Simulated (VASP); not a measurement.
# MoS2 (R3m) in VASP: further runs

MoS2 is run at these levels: PBE+D3(BJ); tasks: single point.

Everything below comes from runs of VASP 6.6.1. Logs are shortened: lines on timing, memory, paths and dates and some standing lists are left out, and cuts for length are marked.

### Step 1. The cell of the first run

The structure is trigonal, space group R3m (No. 160). Conventional cell: a = 3.081 Å, b = 3.081 Å, c = 16.583 Å, α = 90.00°, β = 90.00°, γ = 120.00°. Mo (site symmetry 3m) has 6 S at 2.37 Å and 6 Mo at 3.08 Å within 3.1 Å. Within 3.2 Å of S (site symmetry 3m) lie 3 Mo at 2.37 Å and 10 S at 2.99 to 3.13 Å. Within 3.2 Å of S (site symmetry 3m) lie 3 Mo at 2.37 Å and 10 S at 2.99 to 3.13 Å.

### Step 2. Single point, PBE+D3(BJ) (15.14 Å³/atom)

Input file INCAR:

```
SYSTEM = MoS2
PREC     = Accurate       ! precision mode
ENCUT    = 520            ! plane-wave cutoff, eV
EDIFF    = 1E-6           ! SCF threshold, eV
ISMEAR   = 0              ! smearing method
SIGMA    = 0.02           ! smearing width, eV
LREAL    = .False.        ! projectors in reciprocal space
LASPH    = .True.         ! aspherical terms in the spheres
NELM     = 100            ! most SCF steps
ALGO     = Normal         ! electronic algorithm
ISIF     = 2              ! what is computed and relaxed
LWAVE    = .False.        ! write WAVECAR
LCHARG   = .False.        ! write CHGCAR
GGA      = PE             ! functional
IVDW     = 12             ! dispersion correction
NBANDS   = 20             ! bands
```

Input file KPOINTS:

```
Automatic mesh
0
Gamma
  12 12 12
  0 0 0
```

Input file POSCAR:

```
MoS2
1.0
    1.5403253743      0.8893072695      5.5278314179
   -1.5403253743      0.8893072695      5.5278314179
    0.0000000000     -1.7786145390      5.5278314179
Mo S
1 2
Direct
   -0.0000083808     -0.0000083808     -0.0000083808
    0.2391966268      0.2391966268      0.2391966268
    0.4278117541      0.4278117541      0.4278117541
```

Potentials or basis: VASP PAW PBE potentials, release 64 (Mo_sv, S).

The run is started by

```
cat potpaw_PBE.64/Mo_sv/POTCAR potpaw_PBE.64/S/POTCAR > POTCAR
mpirun -np 1 vasp_std > vasp.out
```

OUTCAR:

```text
SYSTEM = MoS2
   PREC = Accurate
   ENCUT = 520
   EDIFF = 1E-6
   ISMEAR = 0
   LREAL = .False.
   LASPH = .True.
   NELM = 100
   ISIF = 2
   GGA = PE
   IVDW = 12
 IVDW          = 12

 ion  position               nearest neighbor table
   1  1.000  1.000  1.000-   2 2.37   2 2.37   2 2.37   3 2.37   3 2.37   3 2.37
   2  0.239  0.239  0.239-   1 2.37   1 2.37   1 2.37
   3  0.428  0.428  0.428-   1 2.37   1 2.37   1 2.37

  LATTYP: Found a trigonal (rhomboedric) cell.
 ALAT       =     5.8069260253
 COS(alpha) =     0.8592778869

  Lattice vectors:

 A1 = (   1.5403253743,   0.8893072695,   5.5278314179)
 A2 = (  -1.5403253743,   0.8893072695,   5.5278314179)
 A3 = (   0.0000000000,  -1.7786145390,   5.5278314179)

Analysis of symmetry for initial positions (statically):
=====================================================================
 Subroutine PRICEL returns:
 Original cell was already a primitive cell.

 Routine SETGRP: Setting up the symmetry group for a
 trigonal (rhombohedral) supercell.

 Subroutine GETGRP returns: Found  6 space group operations
 (whereof  6 operations were pure point group operations)
 out of a pool of 12 trial point group operations.

The static configuration has the point symmetry C_3v.

Analysis of symmetry for dynamics (positions and initial velocities):
=====================================================================
 Subroutine PRICEL returns:
 Original cell was already a primitive cell.

 Routine SETGRP: Setting up the symmetry group for a
 trigonal (rhombohedral) supercell.

 Subroutine GETGRP returns: Found  6 space group operations
 (whereof  6 operations were pure point group operations)
 out of a pool of 12 trial point group operations.

The dynamic configuration has the point symmetry C_3v.

 Subroutine INISYM returns: Found  6 space group operations
 (whereof  6 operations are pure point group operations),
 and found     1 'primitive' translations

----------------------------------------------------------------------------------------

                                     Primitive cell

  volume of cell :      45.4329

  direct lattice vectors                    reciprocal lattice vectors
     1.540325374  0.889307270  5.527831418     0.324606741  0.187411789  0.060300922
    -1.540325374  0.889307270  5.527831418    -0.324606741  0.187411789  0.060300922
[... 85 lines left out ...]
   ENCUT  =  520.0 eV  38.22 Ry    6.18 a.u.  10.80 10.80 10.80*2*pi/ulx,y,z
   NELM   =    100;   NELMIN=  2; NELMDL= -5     # of ELM steps
   EDIFF  = 0.1E-05   stopping-criterion for ELM
   LREAL  =      F    real-space projection
   EDIFFG = 0.1E-04   stopping-criterion for IOM
   NSW    =      0    number of steps for IOM
   IBRION =     -1    ionic relax: 0-MD 1-quasi-New 2-CG
   NFREE  =      0    steps in history (QN), initial steepest desc. (CG)
   ISIF   =      2    stress and relaxation
   ISYM   =      2    0-nonsym 1-usesym 2-fastsym
   POTIM  = 0.5000    time-step for ionic-motion
   TEBEG  =    0.0;   TEEND  =   0.0 temperature during run
   PSTRESS=    0.0 pullay stress
   NELECT =      26.0000    total number of electrons
   NUPDOWN=      -1.0000    fix difference up-down
   EMIN   =  10.00;   EMAX   =-10.00  energy-range for DOS
   EFERMI =   0.00;   METHOD = LEGACY
   ISMEAR =     0;   SIGMA  =   0.02  broadening in eV -4-tet -1-fermi 0-gaus
   EFERMI_NEDOS =   21; number of points for ismear=-14 and -15
   IALGO  =     38    algorithm
   IMIX   =      4    mixing-type and parameters
     AMIX     =   0.40;   BMIX     =  1.00
     AMIX_MAG =   1.60;   BMIX_MAG =  1.00
  volume/ion in A,a.u.               =      15.14       102.20
  Fermi-wavevector in a.u.,A,eV,Ry     =   1.359176  2.568471 25.134866  1.847361
  Thomas-Fermi vector in A             =   2.485947
   LORBIT       =      0    0 simple, 1 ext, 2 COOP (PROOUT), +10 PAW based schemes
   GGA     = PE    functional components
   LHFCALC =     F    Hartree Fock is set to
   AEXX    =    0.0000 exact exchange contribution
   IVDW    =    12    specifies the selected vdW correction
   LEPSILON=     F    determine dielectric tensor
   LRPA    =     F    only Hartree local field effects (RPA)
 non-spin polarized calculation
 Gauss-broadening in eV      SIGMA  =   0.02
  energy-cutoff  :      520.00
  volume of cell :       45.43
 maximum number of plane-waves:      1238
 NGX is ok and might be reduce to    48

 number of electron      25.9999999 magnetization

 Free energy of the ion-electron system (eV)
  ---------------------------------------------------
  ext. energy  EPLUGINS =         0.00000000
  ---------------------------------------------------
  free energy    TOTEN  =       -21.40178477 eV

  energy without entropy =      -21.40178477  energy(sigma->0) =      -21.40178477

 E-fermi :  10.4084     XC(G=0): -11.8479

 val. band max:       10.3296152392   @ k =   0.5000   0.5000   0.5000
 cond. band min:      10.6276083615   @ k =  -0.1667   0.1667   0.0000
 fundamental gap:      0.2979931223
 Fermi energy:        10.4083842207

 k-point     1 :       0.0000    0.0000    0.0000
  band No.  band energies     occupation
      1     -51.6135      2.00000
      2     -25.8415      2.00000
      3     -25.5062      2.00000
      4     -25.5062      2.00000
      5      -6.0122      2.00000
      6      -3.4435      2.00000
[... 541 lines left out ...]
     19      17.8523      0.00000
     20      19.0213      0.00000

 [... further k-points ...]

------------------------ aborting loop because EDIFF is reached ----------------------------------------

 Edisp (eV)   -1.51174

 E8    (eV) :    -0.6103

  FORCE on cell =-STRESS in cart. coord.  units (eV):
  Direction    XX          YY          ZZ          XY          YZ          ZX
  --------------------------------------------------------------------------------------
  -------------------------------------------------------------------------------------
  Total       3.02366     3.02366     3.04526     0.00000     0.00000     0.00000
  in kB     106.62838   106.62838   107.39007     0.00000     0.00000     0.00000
  external pressure =      106.88 kB  Pullay stress =        0.00 kB

 VOLUME and BASIS-vectors are now :
 -----------------------------------------------------------------------------
  energy-cutoff  :      520.00
  volume of cell :       45.43
      direct lattice vectors                 reciprocal lattice vectors
     1.540325374  0.889307270  5.527831418     0.324606741  0.187411789  0.060300922
    -1.540325374  0.889307270  5.527831418    -0.324606741  0.187411789  0.060300922
     0.000000000 -1.778614539  5.527831418     0.000000000 -0.374823579  0.060300922

 POSITION                                       TOTAL-FORCE (eV/Angst)
 -----------------------------------------------------------------------------------
      0.00000      0.00000     16.58336         0.000000      0.000000      0.000405
      0.00000      0.00000      3.96672         0.000000     -0.000000      0.016399
      0.00000      0.00000      7.09461         0.000000     -0.000000     -0.016804
 -----------------------------------------------------------------------------------
    total drift:                               -0.000000      0.000000     -0.000048

  FREE ENERGIE OF THE ION-ELECTRON SYSTEM (eV)
  ---------------------------------------------------
  free  energy   TOTEN  =       -22.9135287749 eV

  energy  without entropy=      -22.9135287749  energy(sigma->0) =      -22.91352877
```

OSZICAR:

```text
N       E                     dE             d eps       ncg     rms          rms(c)
DAV:   1     0.181118940614E+03    0.18112E+03   -0.13761E+04  7568   0.125E+03
DAV:   2    -0.155785819133E+02   -0.19670E+03   -0.19141E+03  8996   0.323E+02
DAV:   3    -0.226084366751E+02   -0.70299E+01   -0.69555E+01  9396   0.567E+01
DAV:   4    -0.226780617896E+02   -0.69625E-01   -0.69587E-01  8964   0.602E+00
DAV:   5    -0.226789505489E+02   -0.88876E-03   -0.88866E-03  9396   0.674E-01    0.276E+01
DAV:   6    -0.217053703042E+02    0.97358E+00   -0.82660E+00  8000   0.182E+01    0.101E+01
DAV:   7    -0.215163639804E+02    0.18901E+00   -0.34422E+00  7728   0.107E+01    0.674E+00
DAV:   8    -0.214015753906E+02    0.11479E+00   -0.60132E-01  8392   0.477E+00    0.209E+00
DAV:   9    -0.214031913219E+02   -0.16159E-02   -0.22170E-02  8852   0.960E-01    0.786E-01
DAV:  10    -0.214017756024E+02    0.14157E-02   -0.80123E-03  8420   0.595E-01    0.124E-01
DAV:  11    -0.214017968764E+02   -0.21274E-04   -0.45538E-04  8780   0.155E-01    0.666E-02
DAV:  12    -0.214017797050E+02    0.17171E-04   -0.57980E-05  8528   0.413E-02    0.247E-02
DAV:  13    -0.214017848439E+02   -0.51390E-05   -0.92153E-06  8292   0.193E-02    0.330E-03
DAV:  14    -0.214017847706E+02    0.73317E-07   -0.33772E-07  5340   0.381E-03
   1 F= -.22913529E+02 E0= -.22913529E+02  d E =-.119812E-11
```

Wall time 5 min (1 thread of AMD EPYC 9R45 (Zen 5), shared host); peak memory 0.39 GiB.

What came out:

* Free energy: -22.9135 eV
* Pressure: 10.7 GPa
* Largest force: 0.017 eV/Å
* Band gap on the k mesh: 0.30 eV (least direct gap 1.63 eV)
* Dispersion energy per atom: -0.504 eV

Forces in eV/Å, atoms in the order of the input:
```
Mo   0.000  0.000  0.000
S    0.000  0.000  0.016
S    0.000  0.000 -0.017
```

Caveat: the cell stands under pressure.

### Step 3. Single point, PBE+D3(BJ) (15.66 Å³/atom)

This run uses another cell than the first one, of 15.66 Å³/atom.

Input file INCAR:

```
PREC = Accurate
ENCUT = 520
EDIFF = 1E-7
ISMEAR = 0
SIGMA = 0.02
LREAL = False
LASPH = True
NELM = 100
ALGO = Normal
ISIF = 2
LWAVE = False
LCHARG = True
GGA = PE
IVDW = 12
LELF = True
LVHAR = True
NBANDS = 20
```

Input file KPOINTS:

```
regular mesh
0
Gamma
  12 12 12
```

Input file POSCAR:

```
MoS2
1.0
    1.5520749668      0.8960908999      5.6300604904
   -1.5520749668      0.8960908999      5.6300604904
    0.0000000000     -1.7921817998      5.6300604904
Mo S
1 2
Direct
    0.0000239177      0.0000239177      0.0000239177
    0.2409208268      0.2409208268      0.2409208268
    0.4260552556      0.4260552556      0.4260552556
```

Potentials or basis: VASP PAW PBE potentials, release 64 (Mo_sv, S).

The run is started by

```
cat potpaw_PBE.64/Mo_sv/POTCAR potpaw_PBE.64/S/POTCAR > POTCAR
mpirun -np 1 vasp_std > vasp.out
```

Wall time 5.9 min (1 thread of AMD EPYC 9R45 (Zen 5), shared host); peak memory 0.39 GiB.

The run converged. Its results:

```
Free energy                : -22.9993 eV
Pressure                   : 6.8 GPa
Largest force              : 0.013 eV/Å
Band gap on the k mesh     : 0.44 eV (least direct gap 1.77 eV)
Dispersion energy per atom : -0.486 eV
```

Forces in eV/Å, atoms in the order of the input:
```
Mo   0.000  0.000  0.000
S    0.000  0.000  0.013
S    0.000  0.000 -0.013
```

Stress tensor (GPa, compression positive):
```
6.82 0.00 0.00
0.00 6.82 0.00
0.00 0.00 6.90
```

Levels at points of the mesh, in eV from the valence-band top:
```
           k point  band 9  band 10  band 11  band 12  band 13  band 14  band 15  band 16  band 17  band 18
(0.00, 0.00, 0.00)   -3.70    -2.61    -2.61    -1.85    -0.76     1.62     1.62     2.25     2.25     5.53
(0.50, 0.00, 0.00)   -5.54    -4.50    -2.66    -1.96    -1.73     1.49     1.75     2.78     3.44     5.26
(0.50, 0.50, 0.00)   -5.18    -4.25    -3.66    -2.34    -1.71     1.37     1.96     2.75     3.90     5.90
(0.50, 0.50, 0.50)   -3.75    -3.75    -2.51    -2.51     0.00     1.77     1.77     1.98     1.98     5.49
```

Caveat: the cell stands under pressure.
